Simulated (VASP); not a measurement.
# Ta2C (R-3m) in VASP: further runs

Runs on Ta2C. Level: PBE. Tasks: single point, relaxation of cell and atoms.

Program: VASP 6.6.1. These are calculated values, not measurements. Logs are shortened: lines on timing, memory, paths and dates and some standing lists are left out, and cuts for length are marked.

## (1) The cell of the first run

It takes space group R-3m (No. 166, trigonal). Conventional cell: a = 3.112 Å, b = 3.112 Å, c = 15.081 Å, α = 90.00°, β = 90.00°, γ = 120.00°. Within 2.9 Å of Ta (site symmetry 3m) lie 3 C at 2.19 Å. Within 2.9 Å of C (site symmetry -3m) lie 6 Ta at 2.19 Å.

## (2) Single point, PBE

File INCAR:

```
SYSTEM = Ta2C
PREC = Accurate
ENCUT = 600
EDIFF = 1E-6
ISMEAR = 0
SIGMA = 0.1
LREAL = .FALSE.
LASPH = .TRUE.
NELM = 120
ALGO = Normal
ISIF = 2
LWAVE = .FALSE.
LCHARG = .TRUE.
GGA = PE
LELF = .TRUE.
LVHAR = .TRUE.
NBANDS = 20
GGA_COMPAT = .FALSE.
```

File KPOINTS:

```
Automatic mesh
0
G
  6 6 6
  0 0 0
```

File POSCAR:

```
Ta2C
1.0
    1.5558985302      0.8982984353      5.0271250902
   -1.5558985302      0.8982984353      5.0271250902
    0.0000000000     -1.7965968705      5.0271250902
Ta C
2 1
Direct
    0.7492540093      0.7492540093      0.7492540093
    0.2507459907      0.2507459907      0.2507459907
    0.0000000000      0.0000000000      0.0000000000
```

Potentials or basis: VASP PAW PBE potentials, release 64 (Ta_pv, C).

The run is started by

```console
> cat potpaw_PBE.64/Ta_pv/POTCAR potpaw_PBE.64/C/POTCAR > POTCAR
> mpirun -np 1 vasp_std > vasp.out
```

OUTCAR:

```text
SYSTEM = Ta2C
   PREC = Accurate
   ENCUT = 600
   EDIFF = 1E-6
   ISMEAR = 0
   LREAL = .FALSE.
   LASPH = .TRUE.
   NELM = 120
   ISIF = 2
   GGA = PE

 ion  position               nearest neighbor table
   1  0.749  0.749  0.749-   3 2.19   3 2.19   3 2.19   2 3.07   2 3.07   2 3.07   2 3.11   2 3.11
                             2 3.11
   2  0.251  0.251  0.251-   3 2.19   3 2.19   3 2.19   1 3.07   1 3.07   1 3.07   1 3.11   1 3.11
                             1 3.11
   3  0.000  0.000  0.000-   1 2.19   1 2.19   2 2.19   2 2.19   1 2.19   2 2.19

  LATTYP: Found a trigonal (rhomboedric) cell.
 ALAT       =     5.3385154292
 COS(alpha) =     0.8301163700

  Lattice vectors:

 A1 = (   1.5558985302,   0.8982984353,   5.0271250902)
 A2 = (  -1.5558985302,   0.8982984353,   5.0271250902)
 A3 = (   0.0000000000,  -1.7965968705,   5.0271250902)

Analysis of symmetry for initial positions (statically):
=====================================================================
 Subroutine PRICEL returns:
 Original cell was already a primitive cell.

 Routine SETGRP: Setting up the symmetry group for a
 trigonal (rhombohedral) supercell.

 Subroutine GETGRP returns: Found 12 space group operations
 (whereof 12 operations were pure point group operations)
 out of a pool of 12 trial point group operations.

The static configuration has the point symmetry D_3d.

Analysis of symmetry for dynamics (positions and initial velocities):
=====================================================================
 Subroutine PRICEL returns:
 Original cell was already a primitive cell.

 Routine SETGRP: Setting up the symmetry group for a
 trigonal (rhombohedral) supercell.

 Subroutine GETGRP returns: Found 12 space group operations
 (whereof 12 operations were pure point group operations)
 out of a pool of 12 trial point group operations.

The dynamic configuration has the point symmetry D_3d.

 Subroutine INISYM returns: Found 12 space group operations
 (whereof 12 operations are pure point group operations),
 and found     1 'primitive' translations

----------------------------------------------------------------------------------------

                                     Primitive cell

  volume of cell :      42.1573

  direct lattice vectors                    reciprocal lattice vectors
     1.555898530  0.898298435  5.027125090     0.321357717  0.185535965  0.066306950
    -1.555898530  0.898298435  5.027125090    -0.321357717  0.185535965  0.066306950
     0.000000000 -1.796596870  5.027125090     0.000000000 -0.371071929  0.066306950

  length of vectors
     5.338515429  5.338515429  5.338515429     0.376949583  0.376949583  0.376949583

  position of ions in fractional coordinates (direct lattice)
     0.749254009  0.749254009  0.749254009
     0.250745991  0.250745991  0.250745991
     0.000000000  0.000000000  0.000000000

  ion indices of the primitive-cell ions
   primitive index   ion index
                 1           1
                 2           2
                 3           3

----------------------------------------------------------------------------------------

 KPOINTS: Automatic mesh

Automatic generation of k-mesh.
 Grid dimensions read from file:
 generate k-points for:    6    6    6

 Generating k-lattice:

  Cartesian coordinates                     Fractional coordinates (reciprocal lattice)
     0.053559620  0.030922661  0.011051158     0.166666667  0.000000000  0.000000000
    -0.053559620  0.030922661  0.011051158     0.000000000  0.166666667  0.000000000
     0.000000000 -0.061845322  0.011051158     0.000000000  0.000000000  0.166666667

  Length of vectors
     0.062824931  0.062824931  0.062824931

  Shift w.r.t. Gamma in fractional coordinates (k-lattice)
     0.000000000  0.000000000  0.000000000

 Subroutine IBZKPT returns following result:
 ===========================================

 Found     32 irreducible k-points:

 Following reciprocal coordinates:
            Coordinates               Weight
  0.000000  0.000000  0.000000      1.000000
  0.166667 -0.000000  0.000000      6.000000
  0.333333  0.000000  0.000000      6.000000
  0.500000  0.000000  0.000000      3.000000
  0.166667  0.166667  0.000000      6.000000
  0.333333  0.166667  0.000000     12.000000
[... 16 lines left out ...]
  0.500000  0.500000  0.166667      6.000000
 -0.333333  0.500000  0.166667     12.000000
 [... further k-points ...]
   k-points           NKPTS =     32   k-points in BZ     NKDIM =     32   number of bands    NBANDS=     20
   number of dos      NEDOS =    301   number of ions     NIONS =      3
   total plane-waves  NPLWV = 110592
   dimension x,y,z NGX =    48 NGY =   48 NGZ =   48
   dimension x,y,z NGXF=    96 NGYF=   96 NGZF=   96
   ions per type =               2   1
   NGX,Y,Z   is equivalent  to a cutoff of  14.95, 14.95, 14.95 a.u.
   NGXF,Y,Z  is equivalent  to a cutoff of  29.90, 29.90, 29.90 a.u.
 SYSTEM =  Ta2C
   PREC   = accura    normal or accurate (medium, high low for compatibility)
   ISTART =      0    job   : 0-new  1-cont  2-samecut
   ICHARG =      2    charge: 1-file 2-atom 10-const
   ISPIN  =      1    spin polarized calculation?
   LNONCOLLINEAR =      F non collinear calculations
   LSORBIT =      F    spin-orbit coupling
   LASPH  =      T    aspherical Exc in radial PAW
   ENCUT  =  600.0 eV  44.10 Ry    6.64 a.u.  10.66 10.66 10.66*2*pi/ulx,y,z
   NELM   =    120;   NELMIN=  2; NELMDL= -5     # of ELM steps
   EDIFF  = 0.1E-05   stopping-criterion for ELM
   LREAL  =      F    real-space projection
   EDIFFG = 0.1E-04   stopping-criterion for IOM
   NSW    =      0    number of steps for IOM
   IBRION =     -1    ionic relax: 0-MD 1-quasi-New 2-CG
   NFREE  =      0    steps in history (QN), initial steepest desc. (CG)
   ISIF   =      2    stress and relaxation
   ISYM   =      2    0-nonsym 1-usesym 2-fastsym
   POTIM  = 0.5000    time-step for ionic-motion
   TEBEG  =    0.0;   TEEND  =   0.0 temperature during run
   PSTRESS=    0.0 pullay stress
   NELECT =      26.0000    total number of electrons
   NUPDOWN=      -1.0000    fix difference up-down
   EMIN   =  10.00;   EMAX   =-10.00  energy-range for DOS
   EFERMI =   0.00;   METHOD = LEGACY
   ISMEAR =     0;   SIGMA  =   0.10  broadening in eV -4-tet -1-fermi 0-gaus
   EFERMI_NEDOS =   21; number of points for ismear=-14 and -15
   IALGO  =     38    algorithm
   IMIX   =      4    mixing-type and parameters
     AMIX     =   0.40;   BMIX     =  1.00
     AMIX_MAG =   1.60;   BMIX_MAG =  1.00
  volume/ion in A,a.u.               =      14.05        94.83
  Fermi-wavevector in a.u.,A,eV,Ry     =   1.393504  2.633341 26.420533  1.941854
  Thomas-Fermi vector in A             =   2.517144
   LORBIT       =      0    0 simple, 1 ext, 2 COOP (PROOUT), +10 PAW based schemes
   GGA     = PE    functional components
   LHFCALC =     F    Hartree Fock is set to
   AEXX    =    0.0000 exact exchange contribution
   IVDW    =     0    specifies the selected vdW correction
   LEPSILON=     F    determine dielectric tensor
   LRPA    =     F    only Hartree local field effects (RPA)
 non-spin polarized calculation
 Gauss-broadening in eV      SIGMA  =   0.10
  energy-cutoff  :      600.00
  volume of cell :       42.16
 maximum number of plane-waves:      1437
 NGX is ok and might be reduce to    48
   NGX = 21   NGY = 21   NGZ = 21

 number of electron      26.0000000 magnetization

 Free energy of the ion-electron system (eV)
  ---------------------------------------------------
  ext. energy  EPLUGINS =         0.00000000
  ---------------------------------------------------
  free energy    TOTEN  =       -34.22237550 eV

  energy without entropy =      -34.21079312  energy(sigma->0) =      -34.21658431

 E-fermi :   6.5150     XC(G=0): -12.6499

 val. band max:        6.5038014478   @ k =   0.3333   0.3333   0.3333
 cond. band min:       6.5530369125   @ k =   0.5000   0.5000   0.5000
 fundamental gap:      0.0492354646
 Fermi energy:         6.5149737206

 k-point     1 :       0.0000    0.0000    0.0000
  band No.  band energies     occupation
      1     -28.4211      2.00000
      2     -27.8140      2.00000
      3     -27.8140      2.00000
      4     -27.7181      2.00000
      5     -27.7181      2.00000
      6     -27.6272      2.00000
[... 12 lines left out ...]
     19      10.0899      0.00000
     20      13.2145      0.00000

 k-point     2 :       0.1667   -0.0000    0.0000
  band No.  band energies     occupation
      1     -28.3501      2.00000
      2     -27.9524      2.00000
      3     -27.8713      2.00000
      4     -27.8429      2.00000
      5     -27.7568      2.00000
      6     -27.6588      2.00000
[... 12 lines left out ...]
     19      11.4036      0.00000
     20      13.0197      0.00000

 k-point     3 :       0.3333    0.0000    0.0000
  band No.  band energies     occupation
      1     -28.2387      2.00000
      2     -28.2005      2.00000
      3     -28.1160      2.00000
      4     -27.8975      2.00000
      5     -27.8359      2.00000
      6     -27.7596      2.00000
[... 12 lines left out ...]
     19      12.8846      0.00000
     20      13.7790      0.00000

 k-point     4 :       0.5000    0.0000    0.0000
  band No.  band energies     occupation
      1     -28.3612      2.00000
      2     -28.3157      2.00000
      3     -27.9577      2.00000
      4     -27.9219      2.00000
      5     -27.9109      2.00000
      6     -27.8777      2.00000
[... 12 lines left out ...]
     19      11.2662      0.00000
     20      13.3770      0.00000

 k-point     5 :       0.1667    0.1667    0.0000
  band No.  band energies     occupation
      1     -28.3443      2.00000
      2     -27.9315      2.00000
      3     -27.8992      2.00000
      4     -27.8606      2.00000
      5     -27.7387      2.00000
      6     -27.6581      2.00000
[... 12 lines left out ...]
     19      11.4255      0.00000
     20      12.3721      0.00000

 k-point     6 :       0.3333    0.1667    0.0000
  band No.  band energies     occupation
      1     -28.2620      2.00000
      2     -28.1180      2.00000
      3     -28.0660      2.00000
      4     -27.9039      2.00000
      5     -27.8397      2.00000
      6     -27.7073      2.00000
[... 12 lines left out ...]
     19      12.3914      0.00000
     20      12.9978      0.00000

 k-point     7 :       0.5000    0.1667    0.0000
  band No.  band energies     occupation
      1     -28.3143      2.00000
      2     -28.2615      2.00000
      3     -28.0699      2.00000
      4     -28.0011      2.00000
      5     -27.8866      2.00000
      6     -27.8160      2.00000
[... 12 lines left out ...]
     19      12.2079      0.00000
     20      13.4854      0.00000
[... 277 lines left out ...]
 k-point    20 :       0.5000    0.3333    0.1667
  band No.  band energies     occupation
      1     -28.2656      2.00000
      2     -28.1627      2.00000
      3     -27.9919      2.00000
      4     -27.8682      2.00000
      5     -27.8396      2.00000
      6     -27.7699      2.00000
[... 12 lines left out ...]
     19      12.6091      0.00000
     20      13.0781      0.00000

 k-point    21 :      -0.3333    0.3333    0.1667
  band No.  band energies     occupation
      1     -28.3697      2.00000
      2     -28.2955      2.00000
      3     -28.0160      2.00000
      4     -27.9777      2.00000
      5     -27.8558      2.00000
      6     -27.8297      2.00000
[... 12 lines left out ...]
     19      12.0765      0.00000
     20      12.8839      0.00000

 k-point    22 :      -0.1667    0.3333    0.1667
  band No.  band energies     occupation
      1     -28.3439      2.00000
      2     -28.2891      2.00000
      3     -28.0798      2.00000
      4     -27.9663      2.00000
      5     -27.9218      2.00000
      6     -27.7431      2.00000
[... 12 lines left out ...]
     19      12.1687      0.00000
     20      12.9970      0.00000

 k-point    23 :       0.5000    0.5000    0.1667
  band No.  band energies     occupation
      1     -28.3461      2.00000
      2     -28.2817      2.00000
      3     -27.9501      2.00000
      4     -27.9128      2.00000
      5     -27.7821      2.00000
      6     -27.7655      2.00000
[... 12 lines left out ...]
     19      12.0595      0.00000
     20      13.1792      0.00000

 k-point    24 :      -0.3333    0.5000    0.1667
  band No.  band energies     occupation
      1     -28.4000      2.00000
      2     -28.3212      2.00000
      3     -28.0410      2.00000
      4     -27.9192      2.00000
      5     -27.8717      2.00000
      6     -27.7858      2.00000
[... 12 lines left out ...]
     19      11.8360      0.00000
     20      12.5945      0.00000

 [... further k-points ...]
[... 5 lines left out ...]
  --------------------------------------------------------------------------------------
  -------------------------------------------------------------------------------------
  Total        0.0809429      0.0809429      0.1210425      0.0000000      0.0000000      0.0000000
  in kB        3.0762142      3.0762142      4.6001873      0.0000000      0.0000000      0.0000000
  external PRESSURE =       3.5842053 kB  Pullay stress =       0.0000000 kB

 VOLUME and BASIS-vectors are now :
 -----------------------------------------------------------------------------
  energy-cutoff  :      600.00
  volume of cell :       42.16
      direct lattice vectors                 reciprocal lattice vectors
     1.555898530  0.898298435  5.027125090     0.321357717  0.185535965  0.066306950
    -1.555898530  0.898298435  5.027125090    -0.321357717  0.185535965  0.066306950
     0.000000000 -1.796596870  5.027125090     0.000000000 -0.371071929  0.066306950

 POSITION                                       TOTAL-FORCE (eV/Angst)
 -----------------------------------------------------------------------------------
      0.00000      0.00000     11.29978         0.000000      0.000000      0.031091
      0.00000      0.00000      3.78159         0.000000     -0.000000     -0.031091
      0.00000      0.00000      0.00000         0.000000      0.000000      0.000000
 -----------------------------------------------------------------------------------
    total drift:                                0.000000      0.000000     -0.000000

  FREE ENERGIE OF THE ION-ELECTRON SYSTEM (eV)
  ---------------------------------------------------
  free  energy   TOTEN  =       -34.2223754953 eV

  energy  without entropy=      -34.2107931182  energy(sigma->0) =      -34.21658431
```

It took 1.7 min on 1 thread of AMD EPYC 7R13, shared host; peak memory 0.33 GiB.

What came out:

```yaml
Free_energy: -34.2224 eV
Pressure: 0.4 GPa
Largest_force: 0.031 eV/Å
Band_gap_on_the_k_mesh: zero (band 13 reaches 6.94 eV, above the bottom of band 14 at 6.30 eV)
```

Forces on the atoms (eV/Å):
```
Ta   0.000  0.000  0.031
Ta   0.000  0.000 -0.031
C    0.000  0.000  0.000
```

Levels at points of the mesh, in eV from the Fermi level:
```
           k point  band 9  band 10  band 11  band 12  band 13  band 14  band 15  band 16  band 17  band 18
(0.00, 0.00, 0.00)   -3.94    -3.94    -3.24    -0.33    -0.33    -0.12     2.06     2.06     3.38     3.57
(0.50, 0.00, 0.00)   -4.77    -3.74    -3.11    -1.95    -0.78     1.64     1.65     4.23     4.57     4.61
(0.50, 0.50, 0.00)   -4.35    -4.06    -3.63    -1.79     0.42     2.89     3.11     4.09     4.47     5.24
(0.50, 0.50, 0.50)   -3.72    -3.72    -1.85    -1.82     0.04     0.04     1.89     1.89     2.01     2.01
```

Caveat: the k points lie up to 0.39 Å⁻¹ apart; spin-orbit coupling is left out, which moves the levels of the heavy elements.

## (3) Relaxation of cell and atoms, PBE

This run uses another cell than the first one, of 14.02 Å³/atom, 0.998 times its volume.

File INCAR:

```
PREC = Accurate ; ENCUT = 600
EDIFF = 1E-7 ; ISMEAR = 0
SIGMA = 0.1 ; LREAL = False
LASPH = True ; NELM = 120
ALGO = Normal ; ISIF = 3
LWAVE = False ; LCHARG = False
GGA = PE ; IBRION = 2
NSW = 90 ; EDIFFG = -0.04
GGA_COMPAT = False ; NELMIN = 4
```

File KPOINTS:

```
regular mesh
0
Gamma
  6 6 6
```

File POSCAR:

```
Ta2C
1.0
    1.5902091456      0.9181076783      4.8028384156
   -1.5902091456      0.9181076783      4.8028384156
    0.0000000000     -1.8362153565      4.8028384156
Ta C
2 1
Direct
    0.7500000000      0.7500000000      0.7500000000
    0.2500000000      0.2500000000      0.2500000000
    0.0000000000      0.0000000000      0.0000000000
```

Potentials or basis: VASP PAW PBE potentials, release 64 (Ta_pv, C).

The run is started by

```console
> cat potpaw_PBE.64/Ta_pv/POTCAR potpaw_PBE.64/C/POTCAR > POTCAR
> mpirun -np 1 vasp_std > vasp.out
```

It took 6.5 min on 1 thread of AMD EPYC 7R13, shared host; peak memory 0.29 GiB.

Results (log left out):

- Free energy: -34.2224 eV
- Relaxed volume: 14.07 Å³/atom
- Relaxed cell: a = 5.342 Å, b = 5.342 Å, c = 5.342 Å, α = 33.87°, β = 33.87°, γ = 33.87°
- Space group after relaxing (to 0.05 Å): R-3m (No. 166)
- Energy gained by relaxing: 23.2 meV/atom
- Ionic steps: 9
- Pressure after relaxing: 0.0 GPa
- Band gap on the k mesh: zero (band 13 reaches 6.93 eV, above the bottom of band 14 at 6.29 eV)

Step by step:
```
step  energy change (eV)  largest force (eV/Å)  pressure (GPa)  volume (Å³)
   1              0.0000                0.5341            0.03        42.07
   2             -0.0570                0.3980            2.21        42.06
   3             -0.0572                0.3529            2.07        42.06
   4             -0.0534                0.0948           -5.37        43.16
   5             -0.0636                0.1622           -1.38        42.56
   6             -0.0692                0.0481           -0.70        42.31
   7             -0.0692                0.0499           -0.70        42.31
   8             -0.0683                0.1073            1.53        41.99
   9             -0.0695                0.0001            0.00        42.21
```

Final structure:
```
Ta C
1.0
     1.55627    0.89852    5.03070
    -1.55627    0.89852    5.03070
     0.00000   -1.79703    5.03070
Ta C
2 1
Direct
  0.74930 0.74930 0.74930
  0.25070 0.25070 0.25070
  0.00000 0.00000 0.00000
```

Levels at points of the mesh, in eV from the Fermi level:
| k point | band 10 | band 11 | band 12 | band 13 | band 14 | band 15 | band 16 | band 17 |
| --- | --- | --- | --- | --- | --- | --- | --- | --- |
| (0.00, 0.00, 0.00) | -3.93 | -3.25 | -0.33 | -0.33 | -0.12 | 2.06 | 2.06 | 3.37 |
| (0.50, 0.00, 0.00) | -3.73 | -3.11 | -1.95 | -0.77 | 1.63 | 1.65 | 4.23 | 4.56 |
| (0.50, 0.50, 0.00) | -4.05 | -3.62 | -1.79 | 0.42 | 2.88 | 3.11 | 4.09 | 4.47 |
| (0.50, 0.50, 0.50) | -3.71 | -1.84 | -1.82 | 0.04 | 0.04 | 1.89 | 2.01 | 2.01 |

Caveat: the k points lie up to 0.39 Å⁻¹ apart in the final cell; spin-orbit coupling is left out, which moves the levels of the heavy elements.
